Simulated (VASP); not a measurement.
Here is a VASP 6.6.1 calculation.

INCAR

```
SYSTEM = VN2
  ALGO = Normal
  EDIFF = 1E-6
  ENCUT = 520
  GGA = PE
  ISIF = 2
  ISMEAR = 0
  LASPH = .TRUE.
  LCHARG = .FALSE.
  LREAL = .FALSE.
  LWAVE = .FALSE.
  NBANDS = 32
  NELM = 80
  PREC = Accurate
  SIGMA = 0.1
```

Contents of KPOINTS:

```
k-points
0
G
  12 12 12
  0 0 0
```

POSCAR

```
VN2
1.0
   -2.1127920460      2.1127920460      2.4256991001
    2.1127920460     -2.1127920460      2.4256991001
    2.1127920460      2.1127920460     -2.4256991001
V N
2 4
Direct
    0.2500000000      0.2500000000      0.0000000000
    0.7500000000      0.7500000000      0.0000000000
    0.1150134422      0.6150134422      0.7300268843
    0.6150134422      0.8849865578      0.5000000000
    0.8849865578      0.3849865578      0.2699731157
    0.3849865578      0.1150134422      0.5000000000
```

Potentials or basis: VASP PAW PBE potentials, release 64 (V_sv, N).

The run is started by

```console
$ cat potpaw_PBE.64/V_sv/POTCAR potpaw_PBE.64/N/POTCAR > POTCAR
$ mpirun -np 1 vasp_std > vasp.out
```

(1) Predict the pressure.

(2) Predict the band gap on the k mesh.

## Answers

(1) 23.0 GPa.

(2) zero (bands 23 and 24 overlap by 0.42 eV).

Caveat: the cell stands under pressure; the run has no spin polarisation.

Cost: the PBE single point behind this (6 atoms in its input) took 2.4 min of wall time on one MPI rank of Intel Xeon Platinum 8488C (Sapphire Rapids). The host was shared with other jobs.
